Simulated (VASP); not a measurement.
# I (P6/mmm) in VASP: a series of runs, part 2 of 2

VASP 6.6.1. The steps go on from the part before.

## (4) Relaxation of cell and atoms, LDA, target pressure -0.79 GPa, at which the enthalpy is minimised

The input, INCAR:

```
PREC = Accurate
ENCUT = 500
EDIFF = 1E-7
ISMEAR = -1
SIGMA = 0.1
LREAL = F
LASPH = T
NELM = 120
ALGO = Normal
ISIF = 3
LWAVE = F
LCHARG = F
GGA = CA
IBRION = 2
NSW = 60
EDIFFG = -0.005
PSTRESS = -7.9
GGA_COMPAT = F
NELMIN = 4
```

The input, KPOINTS:

```
Automatic mesh
0
Gamma
  6 6 9
```

The input, POSCAR:

```
I
1.0
    5.6191086014      0.0000000000      0.0000000000
   -2.8095543007      4.8662907954      0.0000000000
    0.0000000000      0.0000000000      3.4838473329
I
3
Direct
    0.0000000000      0.0000000000      0.0000000000
    0.3333333333      0.6666666667      0.5000000000
    0.6666666667      0.3333333333      0.5000000000
```

Potentials or basis: VASP PAW LDA potentials, release 64 (I).

Run with:

```console
cat potpaw_LDA.64/I/POTCAR > POTCAR
mpirun -np 1 vasp_std > vasp.out
```

OUTCAR:

```text
PREC = Accurate
   ENCUT = 500
   EDIFF = 1E-7
   ISMEAR = -1
   LREAL = F
   LASPH = T
   NELM = 120
   ISIF = 3
   GGA = CA
   IBRION = 2
   NSW = 60
   EDIFFG = -0.005
   PSTRESS = -7.9
   NELMIN = 4

 ion  position               nearest neighbor table
   1  0.000  0.000  0.000-
   2  0.333  0.667  0.500-   3 3.24   3 3.24   3 3.24
   3  0.667  0.333  0.500-   2 3.24   2 3.24   2 3.24

  LATTYP: Found a hexagonal cell.
 ALAT       =     5.6191086014
 C/A-ratio  =     0.6200000000

  Lattice vectors:

 A1 = (   5.6191086014,   0.0000000000,   0.0000000000)
 A2 = (  -2.8095543007,   4.8662907954,   0.0000000000)
 A3 = (   0.0000000000,   0.0000000000,   3.4838473329)

Analysis of symmetry for initial positions (statically):
=====================================================================
 Subroutine PRICEL returns:
 Original cell was already a primitive cell.

 Routine SETGRP: Setting up the symmetry group for a
 hexagonal supercell.

 Subroutine GETGRP returns: Found 24 space group operations
 (whereof 24 operations were pure point group operations)
 out of a pool of 24 trial point group operations.

The static configuration has the point symmetry D_6h.

Analysis of symmetry for dynamics (positions and initial velocities):
=====================================================================
 Subroutine PRICEL returns:
 Original cell was already a primitive cell.

[... 283 lines left out ...]
      2      -8.7969      2.00000
      3      -8.4657      2.00000
      4       0.5501      2.00000
      5       0.5501      2.00000
      6       0.8326      2.00000
      7       0.8326      2.00000
      8       3.8791      1.97789
      9       3.8791      1.97789
     10       7.3447      0.00000
     11       7.9799      0.00000
     12       8.3337      0.00000
     13       9.5504      0.00000
     14      13.2852      0.00000
[... 379 lines left out ...]
      3      -7.0550      2.00000
      4       0.4821      2.00000
      5       0.9538      2.00000
      6       1.1926      2.00000
      7       1.4863      2.00000
      8       2.1552      2.00000
      9       3.4371      1.99973
     10       3.6051      1.99856
     11       3.7309      1.99493
     12       4.3906      0.69882
     13      10.4731      0.00000
     14      10.6588      0.00000

 [... further k-points ...]

[... ionic steps 4 to 24 ...]

--------------------------------------- Ionic step       25  -------------------------------------------

 number of electron      20.9999991 magnetization

------------------------ aborting loop because EDIFF is reached ----------------------------------------
[... 73 lines left out ...]
--------------------------------------- Ionic step       27  -------------------------------------------

 number of electron      20.9999991 magnetization

 Free energy of the ion-electron system (eV)
  ---------------------------------------------------
  ext. energy  EPLUGINS =         0.00000000
  ---------------------------------------------------
  free energy    TOTEN  =        -5.84792820 eV

  energy without entropy =       -5.74532912  energy(sigma->0) =       -5.79662866

 E-fermi :   3.3141     XC(G=0):  -8.8927

 val. band max:        3.3015260331   @ k =   0.1667   0.0000   0.3333
 cond. band min:       3.3146798211   @ k =   0.5000   0.0000   0.4444
 fundamental gap:      0.0131537880
 Fermi energy:         3.3140575019

 k-point     1 :       0.0000    0.0000    0.0000
  band No.  band energies     occupation
      1     -10.2704      2.00000
      2      -9.6516      2.00000
      3      -9.3718      2.00000
      4      -0.0435      2.00000
      5      -0.0435      2.00000
      6       0.1878      2.00000
      7       0.1878      2.00000
      8       2.6697      1.99682
      9       2.6697      1.99682
     10       6.4987      0.00000
     11       6.9528      0.00000
     12       7.2486      0.00000
     13       8.2524      0.00000
     14      11.9526      0.00000
[... 425 lines left out ...]
  energy  without entropy=       -5.7453291158  energy(sigma->0) =       -5.79662866

  enthalpy is  TOTEN    =        -6.4124727046 eV   P V=       -0.5645445061

 reached required accuracy - stopping structural energy minimisation
```

OSZICAR:

```text
N       E                     dE             d eps       ncg     rms          rms(c)
DAV:   1     0.108992439969E+03    0.10899E+03   -0.78661E+03   980   0.116E+03
[... 255 lines left out ...]
DAV:   1    -0.584858314325E+01    0.72132E-03   -0.13789E-02   980   0.581E-01    0.110E-01
DAV:   2    -0.584809530698E+01    0.48784E-03   -0.72678E-04  1034   0.161E-01    0.484E-02
DAV:   3    -0.584793130266E+01    0.16400E-03   -0.50080E-04   998   0.107E-01    0.552E-02
DAV:   4    -0.584793042576E+01    0.87691E-06   -0.86445E-06  1308   0.215E-02    0.568E-02
DAV:   5    -0.584793054839E+01   -0.12263E-06   -0.48399E-07  1072   0.413E-03    0.706E-02
DAV:   6    -0.584792825619E+01    0.22922E-05   -0.43547E-06  1154   0.105E-02    0.675E-03
DAV:   7    -0.584792819843E+01    0.57762E-07   -0.28688E-07   894   0.374E-03
  27 F= -.64124727E+01 E0= -.63611732E+01  d E =-.420769E-04
```

CONTCAR:

```text
I
   1.00000000000000
     6.7031205583004656    0.0000000000000000    0.0000000000000000
    -3.3515602791502328    5.8050726880819559    0.0000000000000001
    -0.0000000000000000   -0.0000000000000001    2.9423679680444819
  I
     3
Direct
     0.0000000000000000    0.0000000000000000    0.0000000000000000
     0.3333333332999970    0.6666666667000030    0.5000000000000000
     0.6666666667000030    0.3333333332999970    0.5000000000000000

  0.00000000E+00  0.00000000E+00  0.00000000E+00
  0.00000000E+00  0.00000000E+00  0.00000000E+00
  0.00000000E+00  0.00000000E+00  0.00000000E+00
```

Wall time 9.4 min (1 thread of Intel Xeon 8481C, shared host); peak memory 0.21 GiB.

What came out:

```
Free energy                                                : -5.8479 eV
Relaxed volume                                             : 38.16 Å³/atom
Relaxed cell                                               : a = 6.703 Å, b = 6.703 Å, c = 2.942 Å, α = 90.00°, β = 90.00°, γ = 120.00°
Space group after relaxing (to 0.1 Å)                      : P6/mmm (No. 191)
Energy change on relaxing (the run minimises the enthalpy) : -262.4 meV/atom
Ionic steps                                                : 27
Pressure after relaxing                                    : -0.8 GPa
Band gap on the k mesh                                     : zero (an odd number of electrons rules out a gap without spin polarisation)
```

Step by step:
| step | energy change (eV) | largest force (eV/Å) | pressure (GPa) | volume (Å³) |
| --- | --- | --- | --- | --- |
| 1 | 0.0000 | 0.0000 | 0.77 | 95.26 |
| 2 | -0.0028 | 0.0000 | -0.86 | 99.60 |
| 3 | -0.0011 | 0.0000 | -0.98 | 99.98 |
| 4 | -0.0089 | 0.0000 | -1.03 | 100.01 |
| 5 | -0.0594 | 0.0000 | -1.12 | 100.02 |
| 6 | -0.3071 | 0.0000 | -0.90 | 99.71 |
| 7 | -0.6680 | 0.0000 | 4.56 | 97.68 |
| 8 | -0.6698 | 0.0000 | 0.79 | 98.84 |
| 9 | -0.7319 | 0.0000 | 2.28 | 98.32 |
| 10 | -0.7316 | 0.0000 | 2.59 | 98.22 |
| 11 | -0.7320 | 0.0000 | 2.64 | 98.26 |
| 12 | -0.7322 | 0.0000 | 2.81 | 98.38 |
| 13 | -0.7333 | 0.0000 | 2.79 | 98.45 |
| 14 | -0.7366 | 0.0000 | 2.70 | 98.66 |
| 15 | -0.7428 | 0.0000 | 2.55 | 99.08 |
| 16 | -0.7543 | 0.0000 | 2.25 | 99.92 |
| 17 | -0.7732 | 0.0000 | 1.69 | 101.61 |
| 18 | -0.7966 | 0.0000 | 0.70 | 105.05 |
| 19 | -0.7953 | 0.0000 | -0.81 | 112.13 |
| 20 | -0.7908 | 0.0000 | -0.98 | 113.15 |
| 21 | -0.7893 | 0.0000 | -1.01 | 113.46 |
| 22 | -0.7899 | 0.0000 | -0.92 | 113.73 |
| 23 | -0.7892 | 0.0000 | -0.76 | 114.08 |
| 24 | -0.7891 | 0.0000 | -0.74 | 114.10 |
| 25 | -0.7891 | 0.0000 | -0.74 | 114.12 |
| 26 | -0.7886 | 0.0000 | -0.74 | 114.21 |
| 27 | -0.7873 | 0.0000 | -0.79 | 114.49 |

Final structure:
```cif
data_structure
_symmetry_space_group_name_H-M 'P 1'
_symmetry_Int_Tables_number 1
_cell_length_a 6.7031
_cell_length_b 6.7031
_cell_length_c 2.9424
_cell_angle_alpha 90.000
_cell_angle_beta 90.000
_cell_angle_gamma 120.000
_cell_volume 114.49
loop_
_atom_site_label
_atom_site_type_symbol
_atom_site_fract_x
_atom_site_fract_y
_atom_site_fract_z
_atom_site_occupancy
I1 I 0.00000 0.00000 0.00000 1
I2 I 0.33333 0.66667 0.50000 1
I3 I 0.66667 0.33333 0.50000 1
```

Caveat: the cell is relaxed towards a set pressure, so the run minimises the enthalpy, not the energy; the volume moved by over 15 % at a fixed basis, so the end points are rough; spin-orbit coupling is left out, which moves the levels of the heavy elements; an odd number of electrons without spin polarisation forces a metal; a magnetic or distorted state may lie lower.

## (5) The runs side by side

| cell | k mesh | gap on the mesh (eV) | pressure (GPa) |
| --- | --- | --- | --- |
| relaxed to -0.79 GPa from a = 3.438, b = 3.438, c = 3.232 Å, angles 90.0, 90.0, 120.0°, 1 atom, atomic positions A | 13 × 13 × 12 | none | -0.8 |
| relaxed to -0.79 GPa from a = 4.152, b = 4.152, c = 2.887 Å, angles 90.0, 90.0, 120.0°, 1 atom, atomic positions A | 13 × 13 × 12 | none | -0.8 |
| relaxed to -0.79 GPa from a = 5.619, b = 5.619, c = 3.484 Å, angles 90.0, 90.0, 120.0°, 3 atoms, atomic positions B | 6 × 6 × 9 | none | -0.8 |

Alike in all rows: task relaxation of cell and atoms; level LDA; potentials or basis VASP PAW LDA potentials, release 64 (I); no spin polarisation; cutoff (eV) 500; smearing fermi-dirac 0.1 eV.

Caveats: the cell is relaxed towards a set pressure, so the run minimises the enthalpy, not the energy; spin-orbit coupling is left out, which moves the levels of the heavy elements; an odd number of electrons without spin polarisation forces a metal; a magnetic or distorted state may lie lower; the volume moved by over 15 % at a fixed basis, so the end points are rough (at least some runs).

Absolute energies hang on the potentials; compare differences alone.

The gap in the log of VASP goes by the Fermi energy; the results here count the filled bands.